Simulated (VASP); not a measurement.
Write the native input for VASP 6.6.1 that does the following.

| Item | Value |
| --- | --- |
| Task | relaxation of cell and atoms |
| Functional | PBE |
| Potentials or basis | VASP PAW PBE potentials, release 64 (Co) |
| Cutoff | 600 eV |
| k mesh | 12 × 12 × 7 |
| Occupations | fermi-dirac, width 0.05 eV |
| Spin | collinear spin, ferromagnetic start |
| Starting moments | [2.0, 2.0] μB |
| Dipole correction | no |
| Further INCAR settings | ALGO = Normal; EDIFF = 1e-06; IBRION = 2; EDIFFG = -0.02; NSW = 80; ISIF = 3 |

The structure of Co lies in POSCAR:

```
Co
1.0
    2.4719999032      0.0000000000      0.0000000000
   -1.2359999516      2.1408147143      0.0000000000
    0.0000000000      0.0000000000      4.0211440800
Co
2
Direct
    0.6666666667      0.3333333333      0.7500000000
    0.3333333333      0.6666666667      0.2500000000
```

One way to write it, as run:

INCAR

```
SYSTEM = Co
PREC     = Accurate       ! precision mode
ENCUT    = 600            ! plane-wave cutoff, eV
EDIFF    = 1E-6           ! SCF threshold, eV
ISMEAR   = -1             ! smearing method
SIGMA    = 0.05           ! smearing width, eV
LREAL    = .False.        ! projectors in reciprocal space
LASPH    = .True.         ! aspherical terms in the spheres
NELM     = 150            ! most SCF steps
ALGO     = Normal         ! electronic algorithm
ISIF     = 3              ! what is computed and relaxed
LWAVE    = .False.        ! write WAVECAR
LCHARG   = .False.        ! write CHGCAR
ISPIN    = 2              ! spin polarisation
MAGMOM   = 2 2            ! initial moments
LORBIT   = 11             ! projections on sites
LMAXMIX  = 4              ! l up to which the mixer works
GGA      = PE             ! functional
IBRION   = 2              ! ionic algorithm
NSW      = 80             ! ionic steps
EDIFFG   = -0.02          ! ionic threshold
```

KPOINTS

```
Automatic mesh
0
Gamma
  12 12 7
  0 0 0
```

Potentials or basis: VASP PAW PBE potentials, release 64 (Co).

Command:

```console
$ cat potpaw_PBE.64/Co/POTCAR > POTCAR
$ mpirun -np 1 vasp_std > vasp.out
```

It gave:

| Quantity | Value |
| --- | --- |
| Relaxed volume | 10.83 Å³/atom |
| Relaxed cell | a = 2.494 Å, b = 2.494 Å, c = 4.021 Å, α = 90.00°, β = 90.00°, γ = 120.00° |
| Space group after relaxing (to 0.1 Å) | P6_3/mmc (No. 194) |
| Energy gained by relaxing | 2.8 meV/atom |
| Ionic steps | 4 |
| Pressure after relaxing | 0.0 GPa |
| Net moment | 3.23 μB per cell |
| Site moments | Co +1.64 μB |
| Valence electrons inside the program's atomic spheres | Co 8.28 |

Run time: 59 s on 1 thread of AMD EPYC 9R45 96-Core Processor (Zen 5), with other jobs on the host, peak memory 0.15 GiB.
